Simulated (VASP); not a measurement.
Write the native input for VASP 6.6.1 that does the following.

* Task: single point
* Functional: PBE
* Potentials or basis: VASP PAW PBE potentials, release 64 (F, H)
* Cutoff: 520 eV
* k mesh: 1 × 1 × 1
* Occupations: fermi-dirac, width 0.02 eV
* Spin: no spin polarisation
* Dipole correction: no
* Further INCAR settings: LREAL = Auto; ALGO = Normal; EDIFF = 1e-06; NBANDS = 56

The structure of HF lies in POSCAR:

```
HF
1.0
    7.6174120000      0.0000000000      0.0000000000
    0.0000000000      7.6174120000      0.0000000000
    0.0000000000      0.0000000000      7.6174120000
F H
10 10
Direct
    0.1349277156      0.1672484041      0.8263305175
    0.2071175880      0.1789452901      0.3795252246
    0.3165904641      0.5545059136      0.0674638578
    0.4909541456      0.6923873883      0.6255799214
    0.9687148339      0.4938553934     -0.0035445109
    0.0737126993      0.8960261044      0.5001830018
    1.0310982260     -0.0931812537      0.1846033797
    0.5451063957      1.1432491770      0.5817461364
    0.7591554717     -0.1834218761      0.7269135502
    0.3242964933      0.4173989801      0.7490207960
    0.2050302649      0.1589384951      0.9238833347
    0.1815183425      0.2642104694      0.3072697131
    0.2489034333      0.6565221889      0.0691179629
    0.4207597016      0.5978539693      0.6753474802
    0.8514834172      0.4891818901      0.0171843140
   -0.0255729899      0.8679850847      0.5758254903
    1.0210291894     -0.1085408010      0.3068364951
    0.5058148358      1.2275822812      0.5068125500
    0.6378281758     -0.2214137820      0.6728400669
    0.2375216150      0.3681040227      0.8260154499
```

The input as run:

INCAR

```
SYSTEM = HF
PREC     = Accurate       ! precision mode
ENCUT    = 520            ! plane-wave cutoff, eV
EDIFF    = 1E-6           ! SCF threshold, eV
ISMEAR   = -1             ! smearing method
SIGMA    = 0.02           ! smearing width, eV
LREAL    = Auto         
LASPH    = .TRUE.         ! aspherical terms in the spheres
NELM     = 100            ! most SCF steps
ALGO     = Normal         ! electronic algorithm
ISIF     = 2              ! what is computed and relaxed
LWAVE    = .FALSE.        ! write WAVECAR
LCHARG   = .FALSE.        ! write CHGCAR
GGA      = PE             ! functional
NBANDS   = 56             ! bands
```

KPOINTS

```
regular mesh
0
G
  1 1 1
  0 0 0
```

Potentials or basis: VASP PAW PBE potentials, release 64 (F, H).

Command:

```console
$ cat potpaw_PBE.64/F/POTCAR potpaw_PBE.64/H/POTCAR > POTCAR
$ mpirun -np 1 vasp_gam > vasp.out
```

Results of the run:

| Item | Value |
| --- | --- |
| Pressure | 0.9 GPa |
| Largest force | 4.862 eV/Å |

Caveat: the k points lie up to 0.82 Å⁻¹ apart, too coarse for converged energies, forces and pressures; the atoms stand as in a frame of molecular dynamics.

Run time: 100 s on 1 thread of Intel Xeon 8259CL (shared host), peak memory 0.45 GiB.
